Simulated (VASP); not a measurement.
# MnI2 (P-3m1) in VASP: single point with LDA+U

Aim: the single point of MnI2 with LDA+U.

All numbers are computed with VASP 6.6.1; they aren't measurements. Logs are shortened: lines on timing, memory, paths and dates and some standing lists are left out, and cuts for length are marked.

### Step 1. The cell of the first run

Symmetry: P-3m1, No. 164, trigonal system. Conventional cell: a = 4.160 Å, b = 4.160 Å, c = 6.820 Å, α = 90.00°, β = 90.00°, γ = 120.00°. Within 3.9 Å of Mn (site symmetry -3m) lie 6 I at 2.95 Å. I (site symmetry 3m) has 3 Mn at 2.95 Å within 3.9 Å.

### Step 2. Single point, LDA+U

INCAR reads:

```
SYSTEM = MnI2
PREC     = Accurate       ! precision mode
ENCUT    = 520            ! plane-wave cutoff, eV
EDIFF    = 1E-6           ! SCF threshold, eV
ISMEAR   = 0              ! smearing method
SIGMA    = 0.05           ! smearing width, eV
LREAL    = .FALSE.        ! projectors in reciprocal space
LASPH    = .TRUE.         ! aspherical terms in the spheres
NELM     = 150            ! most SCF steps
ALGO     = Normal         ! electronic algorithm
ISIF     = 2              ! what is computed and relaxed
LWAVE    = .FALSE.        ! write WAVECAR
LCHARG   = .FALSE.        ! write CHGCAR
LMAXMIX  = 4              ! l up to which the mixer works
LDAU     = .TRUE.         ! DFT+U
LDAUTYPE = 2            
LDAUL    = 2 -1           ! shell
LDAUU    = 4 0            ! U, eV
LDAUJ    = 0 0          
LDAUPRINT= 1            
NBANDS   = 36             ! bands
```

KPOINTS reads:

```
regular mesh
0
G
  5 5 2
  0 0 0
```

POSCAR reads:

```
MnI2
1.0
    4.1600013200      0.0000000000      0.0000000000
   -2.0800006600      3.6026668200      0.0000000000
    0.0000000000      0.0000000000     13.6399982000
Mn I
2 4
Direct
    0.0000000000      0.0000000000      0.0000000000
    0.0000000000      0.0000000000      0.5000000000
    0.3333333333      0.6666666667      0.1250000000
    0.6666666667      0.3333333333      0.3750000000
    0.3333333333      0.6666666667      0.6250000000
    0.6666666667      0.3333333333      0.8750000000
```

Potentials or basis: VASP PAW LDA potentials, release 64 (Mn_pv, I).

Run with:

```
cat potpaw_LDA.64/Mn_pv/POTCAR potpaw_LDA.64/I/POTCAR > POTCAR
mpirun -np 1 vasp_std > vasp.out
```

OUTCAR:

```text
SYSTEM = MnI2
   PREC = Accurate
   ENCUT = 520
   EDIFF = 1E-6
   ISMEAR = 0
   LREAL = .FALSE.
   LASPH = .TRUE.
   NELM = 150
   ISIF = 2

 ion  position               nearest neighbor table
   1  0.000  0.000  0.000-   3 2.95   6 2.95   6 2.95   3 2.95   6 2.95   3 2.95
   2  0.000  0.000  0.500-   5 2.95   4 2.95   5 2.95   4 2.95   4 2.95   5 2.95
   3  0.333  0.667  0.125-   1 2.95   1 2.95   1 2.95
   4  0.667  0.333  0.375-   2 2.95   2 2.95   2 2.95
   5  0.333  0.667  0.625-   2 2.95   2 2.95   2 2.95
   6  0.667  0.333  0.875-   1 2.95   1 2.95   1 2.95

  LATTYP: Found a hexagonal cell.
 ALAT       =     4.1600013200
 C/A-ratio  =     3.2788446808

  Lattice vectors:

 A1 = (   4.1600013200,   0.0000000000,   0.0000000000)
 A2 = (  -2.0800006600,   3.6026668200,   0.0000000000)
 A3 = (   0.0000000000,   0.0000000000,  13.6399982000)

Analysis of symmetry for initial positions (statically):
=====================================================================
 Subroutine PRICEL returns following result:

  LATTYP: Found a hexagonal cell.
 ALAT       =     4.1600013200
 C/A-ratio  =     1.6394223404

  Lattice vectors:

 A1 = (   4.1600013200,   0.0000000000,   0.0000000000)
 A2 = (  -2.0800006600,   3.6026668200,   0.0000000000)
 A3 = (   0.0000000000,   0.0000000000,   6.8199991000)

   2 primitive cells build up your supercell.

 Routine SETGRP: Setting up the symmetry group for a
 hexagonal supercell.

 Subroutine GETGRP returns: Found 12 space group operations
 (whereof 12 operations were pure point group operations)
 out of a pool of 24 trial point group operations.

The static configuration has the point symmetry D_3d.

Analysis of symmetry for dynamics (positions and initial velocities):
=====================================================================
 Subroutine PRICEL returns following result:

  LATTYP: Found a hexagonal cell.
 ALAT       =     4.1600013200
 C/A-ratio  =     1.6394223404

  Lattice vectors:

 A1 = (   4.1600013200,   0.0000000000,   0.0000000000)
 A2 = (  -2.0800006600,   3.6026668200,   0.0000000000)
 A3 = (   0.0000000000,   0.0000000000,   6.8199991000)

   2 primitive cells build up your supercell.

 Routine SETGRP: Setting up the symmetry group for a
 hexagonal supercell.

 Subroutine GETGRP returns: Found 12 space group operations
 (whereof 12 operations were pure point group operations)
 out of a pool of 24 trial point group operations.

The dynamic configuration has the point symmetry D_3d.

 Subroutine INISYM returns: Found 12 space group operations
 (whereof 12 operations are pure point group operations),
 and found     2 'primitive' translations

----------------------------------------------------------------------------------------

                                     Primitive cell

  volume of cell :     102.2120

  direct lattice vectors                    reciprocal lattice vectors
     4.160001320  0.000000000  0.000000000     0.240384539  0.138786078  0.000000000
    -2.080000660  3.602666820  0.000000000     0.000000000  0.277572157  0.000000000
     0.000000000  0.000000000  6.819999100     0.000000000  0.000000000  0.146627585

  length of vectors
     4.160001320  4.160001317  6.819999100     0.277572157  0.277572157  0.146627585

  position of ions in fractional coordinates (direct lattice)
     0.000000000  0.000000000  0.000000000
     0.333333333  0.666666667  0.250000000
     0.666666667  0.333333333  0.750000000

  ion indices of the primitive-cell ions
   primitive index   ion index
                 1           1
                 2           3
                 3           6

----------------------------------------------------------------------------------------

[... 64 lines left out ...]
   PSTRESS=    0.0 pullay stress
   NELECT =      54.0000    total number of electrons
   NUPDOWN=      -1.0000    fix difference up-down
   EMIN   =  10.00;   EMAX   =-10.00  energy-range for DOS
   EFERMI =   0.00;   METHOD = LEGACY
   ISMEAR =     0;   SIGMA  =   0.05  broadening in eV -4-tet -1-fermi 0-gaus
   EFERMI_NEDOS =   21; number of points for ismear=-14 and -15
   IALGO  =     38    algorithm
   IMIX   =      4    mixing-type and parameters
     AMIX     =   0.40;   BMIX     =  1.00
     AMIX_MAG =   1.60;   BMIX_MAG =  1.00
  volume/ion in A,a.u.               =      34.07       229.92
  Fermi-wavevector in a.u.,A,eV,Ry     =   1.050418  1.985002 15.012367  1.103378
  Thomas-Fermi vector in A             =   2.185420
   LORBIT       =      0    0 simple, 1 ext, 2 COOP (PROOUT), +10 PAW based schemes
 LDA+U is selected, type is set to LDAUTYPE =  2
   angular momentum for each species LDAUL =     2   -1
   U (eV)           for each species LDAUU =   4.0  0.0
   J (eV)           for each species LDAUJ =   0.0  0.0
   GGA     = CA    functional components
   LHFCALC =     F    Hartree Fock is set to
   AEXX    =    0.0000 exact exchange contribution
   IVDW    =     0    specifies the selected vdW correction
   LEPSILON=     F    determine dielectric tensor
   LRPA    =     F    only Hartree local field effects (RPA)
 non-spin polarized calculation
 Gauss-broadening in eV      SIGMA  =   0.05
  energy-cutoff  :      520.00
  volume of cell :      204.42
 maximum number of plane-waves:      5577
 NGX is ok and might be reduce to    32
   NGX = 15   NGY = 15   NGZ = 51

atom =   1  type =  1  l = 2

 onsite density matrix

spin component  1

  0.5430 -0.0000 -0.0000  0.3850  0.0000
 -0.0000  0.4826 -0.0000  0.0000  0.3850
 -0.0000 -0.0000  0.4831 -0.0000 -0.0000
  0.3850  0.0000 -0.0000  0.4826 -0.0000
  0.0000  0.3850 -0.0000 -0.0000  0.5430

spin component  2

  0.5430 -0.0000 -0.0000  0.3850  0.0000
 -0.0000  0.4826 -0.0000  0.0000  0.3850
 -0.0000 -0.0000  0.4831 -0.0000 -0.0000
  0.3850  0.0000 -0.0000  0.4826 -0.0000
  0.0000  0.3850 -0.0000 -0.0000  0.5430

 occupancies and eigenvectors

  o =  0.1267  v =  0.0000  0.7343 -0.0000 -0.0000 -0.6789  0.0000  0.0000  0.0000  0.0000  0.0000      0.0000  0.0000  0.0000  0.0000  0.0000  0.0000  0.0000  0.0000  0.0000  0.0000
  o =  0.1267  v =  0.0000  0.0000  0.0000  0.0000  0.0000  0.0000  0.7343 -0.0000 -0.0000 -0.6789      0.0000  0.0000  0.0000  0.0000  0.0000  0.0000  0.0000  0.0000  0.0000  0.0000
  o =  0.1267  v =  0.6789 -0.0000  0.0000 -0.7343  0.0000  0.0000  0.0000  0.0000  0.0000  0.0000      0.0000  0.0000  0.0000  0.0000  0.0000  0.0000  0.0000  0.0000  0.0000  0.0000
  o =  0.1267  v =  0.0000  0.0000  0.0000  0.0000  0.0000  0.6789 -0.0000  0.0000 -0.7343  0.0000      0.0000  0.0000  0.0000  0.0000  0.0000  0.0000  0.0000  0.0000  0.0000  0.0000
  o =  0.4831  v =  0.0000  0.0000  1.0000  0.0000  0.0000  0.0000  0.0000  0.0000  0.0000  0.0000      0.0000  0.0000  0.0000  0.0000  0.0000  0.0000  0.0000  0.0000  0.0000  0.0000
  o =  0.4831  v =  0.0000  0.0000  0.0000  0.0000  0.0000  0.0000  0.0000  1.0000  0.0000  0.0000      0.0000  0.0000  0.0000  0.0000  0.0000  0.0000  0.0000  0.0000  0.0000  0.0000
  o =  0.8990  v =  0.0000  0.0000  0.0000  0.0000  0.0000  0.0000 -0.6789  0.0000  0.0000 -0.7343      0.0000  0.0000  0.0000  0.0000  0.0000  0.0000  0.0000  0.0000  0.0000  0.0000
  o =  0.8990  v =  0.0000 -0.6789  0.0000  0.0000 -0.7343  0.0000  0.0000  0.0000  0.0000  0.0000      0.0000  0.0000  0.0000  0.0000  0.0000  0.0000  0.0000  0.0000  0.0000  0.0000
  o =  0.8990  v =  0.7343  0.0000 -0.0000  0.6789  0.0000  0.0000  0.0000  0.0000  0.0000  0.0000      0.0000  0.0000  0.0000  0.0000  0.0000  0.0000  0.0000  0.0000  0.0000  0.0000
  o =  0.8990  v =  0.0000  0.0000  0.0000  0.0000  0.0000  0.7343  0.0000 -0.0000  0.6789  0.0000      0.0000  0.0000  0.0000  0.0000  0.0000  0.0000  0.0000  0.0000  0.0000  0.0000

atom =   2  type =  1  l = 2

 onsite density matrix

spin component  1

  0.5430  0.0000  0.0000  0.3850 -0.0000
  0.0000  0.4826 -0.0000 -0.0000  0.3850
  0.0000 -0.0000  0.4831  0.0000 -0.0000
  0.3850 -0.0000  0.0000  0.4826  0.0000
 -0.0000  0.3850 -0.0000  0.0000  0.5430

spin component  2

  0.5430  0.0000  0.0000  0.3850 -0.0000
  0.0000  0.4826 -0.0000 -0.0000  0.3850
  0.0000 -0.0000  0.4831  0.0000 -0.0000
  0.3850 -0.0000  0.0000  0.4826  0.0000
 -0.0000  0.3850 -0.0000  0.0000  0.5430

 occupancies and eigenvectors

  o =  0.1267  v =  0.0000 -0.7343  0.0000 -0.0000  0.6789  0.0000  0.0000  0.0000  0.0000  0.0000      0.0000  0.0000  0.0000  0.0000  0.0000  0.0000  0.0000  0.0000  0.0000  0.0000
  o =  0.1267  v =  0.0000  0.0000  0.0000  0.0000  0.0000  0.0000 -0.7343  0.0000 -0.0000  0.6789      0.0000  0.0000  0.0000  0.0000  0.0000  0.0000  0.0000  0.0000  0.0000  0.0000
  o =  0.1267  v =  0.6789  0.0000 -0.0000 -0.7343 -0.0000  0.0000  0.0000  0.0000  0.0000  0.0000      0.0000  0.0000  0.0000  0.0000  0.0000  0.0000  0.0000  0.0000  0.0000  0.0000
  o =  0.1267  v =  0.0000  0.0000  0.0000  0.0000  0.0000  0.6789  0.0000 -0.0000 -0.7343 -0.0000      0.0000  0.0000  0.0000  0.0000  0.0000  0.0000  0.0000  0.0000  0.0000  0.0000
  o =  0.4831  v = -0.0000  0.0000  1.0000  0.0000  0.0000  0.0000  0.0000  0.0000  0.0000  0.0000      0.0000  0.0000  0.0000  0.0000  0.0000  0.0000  0.0000  0.0000  0.0000  0.0000
  o =  0.4831  v =  0.0000  0.0000  0.0000  0.0000  0.0000 -0.0000  0.0000  1.0000  0.0000  0.0000      0.0000  0.0000  0.0000  0.0000  0.0000  0.0000  0.0000  0.0000  0.0000  0.0000
  o =  0.8990  v =  0.0000  0.0000  0.0000  0.0000  0.0000  0.0000  0.6789 -0.0000  0.0000  0.7343      0.0000  0.0000  0.0000  0.0000  0.0000  0.0000  0.0000  0.0000  0.0000  0.0000
  o =  0.8990  v =  0.0000  0.6789 -0.0000  0.0000  0.7343  0.0000  0.0000  0.0000  0.0000  0.0000      0.0000  0.0000  0.0000  0.0000  0.0000  0.0000  0.0000  0.0000  0.0000  0.0000
  o =  0.8990  v =  0.7343 -0.0000  0.0000  0.6789 -0.0000  0.0000  0.0000  0.0000  0.0000  0.0000      0.0000  0.0000  0.0000  0.0000  0.0000  0.0000  0.0000  0.0000  0.0000  0.0000
  o =  0.8990  v =  0.0000  0.0000  0.0000  0.0000  0.0000  0.7343 -0.0000  0.0000  0.6789 -0.0000      0.0000  0.0000  0.0000  0.0000  0.0000  0.0000  0.0000  0.0000  0.0000  0.0000

 number of electron      54.0000011 magnetization

 Free energy of the ion-electron system (eV)
  ---------------------------------------------------
  ext. energy  EPLUGINS =         0.00000000
  ---------------------------------------------------
  free energy    TOTEN  =       -17.78510394 eV

  energy without entropy =      -17.75903252  energy(sigma->0) =      -17.77206823

 E-fermi :   3.2629     XC(G=0):  -8.9597

 val. band max:        3.2624860108   @ k =   0.4000   0.0000   0.5000
 cond. band min:       3.2729773058   @ k =   0.4000   0.0000   0.5000
 fundamental gap:      0.0104912950
 Fermi energy:         3.2628910565

 k-point     1 :       0.0000    0.0000    0.0000
  band No.  band energies     occupation
      1     -44.0088      2.00000
      2     -44.0088      2.00000
      3     -43.6752      2.00000
      4     -43.6752      2.00000
      5     -43.6752      2.00000
      6     -43.6752      2.00000
[... 379 lines left out ...]
     35       8.8414      0.00000
     36       8.8414      0.00000

------------------------ aborting loop because EDIFF is reached ----------------------------------------

  FORCE on cell =-STRESS in cart. coord.  units (eV):
  Direction    XX          YY          ZZ          XY          YZ          ZX
  --------------------------------------------------------------------------------------
  -------------------------------------------------------------------------------------
  Total      -10.3186447    -10.3186447    -12.0579181     -0.0000000      0.0000000     -0.0000000
  in kB      -80.8725917    -80.8725916    -94.5041825     -0.0000000      0.0000000     -0.0000000
  external PRESSURE =     -85.4164553 kB  Pullay stress =       0.0000000 kB

 VOLUME and BASIS-vectors are now :
 -----------------------------------------------------------------------------
  energy-cutoff  :      520.00
  volume of cell :      204.42
      direct lattice vectors                 reciprocal lattice vectors
     4.160001320  0.000000000  0.000000000     0.240384539  0.138786078  0.000000000
    -2.080000660  3.602666820  0.000000000     0.000000000  0.277572157  0.000000000
     0.000000000  0.000000000 13.639998200     0.000000000  0.000000000  0.073313793

 POSITION                                       TOTAL-FORCE (eV/Angst)
 -----------------------------------------------------------------------------------
      0.00000      0.00000      0.00000         0.000000      0.000000      0.000000
      0.00000      0.00000      6.82000         0.000000      0.000000      0.000000
     -0.00000      2.40178      1.70500         0.000000     -0.000000     -1.585839
      2.08000      1.20089      5.11500        -0.000000      0.000000      1.585839
     -0.00000      2.40178      8.52500        -0.000000     -0.000000     -1.585839
      2.08000      1.20089     11.93500        -0.000000      0.000000      1.585839
 -----------------------------------------------------------------------------------
    total drift:                               -0.000000     -0.000000      0.000000

  FREE ENERGIE OF THE ION-ELECTRON SYSTEM (eV)
  ---------------------------------------------------
  free  energy   TOTEN  =       -17.7851039445 eV

  energy  without entropy=      -17.7590325151  energy(sigma->0) =      -17.77206823
```

Wall time 37 s (1 thread of Intel Xeon 6975P-C (Granite Rapids), shared host); peak memory 0.28 GiB.

What came out:

```
Free energy            : -17.7851 eV
Pressure               : -8.5 GPa
Largest force          : 1.586 eV/Å
Band gap on the k mesh : zero (bands 27 and 28 overlap by 0.16 eV)
```

Forces in eV/Å, atoms in the order of the input:
```
Mn   0.000  0.000  0.000
Mn   0.000  0.000  0.000
I    0.000  0.000 -1.586
I    0.000  0.000  1.586
I    0.000  0.000 -1.586
I    0.000  0.000  1.586
```

Eigenvalues of the final occupation matrices:
| site | spin | trace | eigenvalues |
| --- | --- | --- | --- |
| site 1 d | 1 | 2.53 | 0.13 0.13 0.48 0.90 0.90 |
| site 1 d | 2 | 2.53 | 0.13 0.13 0.48 0.90 0.90 |
| site 2 d | 1 | 2.53 | 0.13 0.13 0.48 0.90 0.90 |
| site 2 d | 2 | 2.53 | 0.13 0.13 0.48 0.90 0.90 |

Caveat: the cell stands under tension; spin-orbit coupling is left out, which moves the levels of the heavy elements; the run has no spin polarisation; U without spin polarisation on a metal has little footing; forces of over 1 eV/Å act on the atoms, so gaps and moduli don't describe the material at rest. Spin polarisation is off, so any magnetic state and its effect on volume and gap are missing.
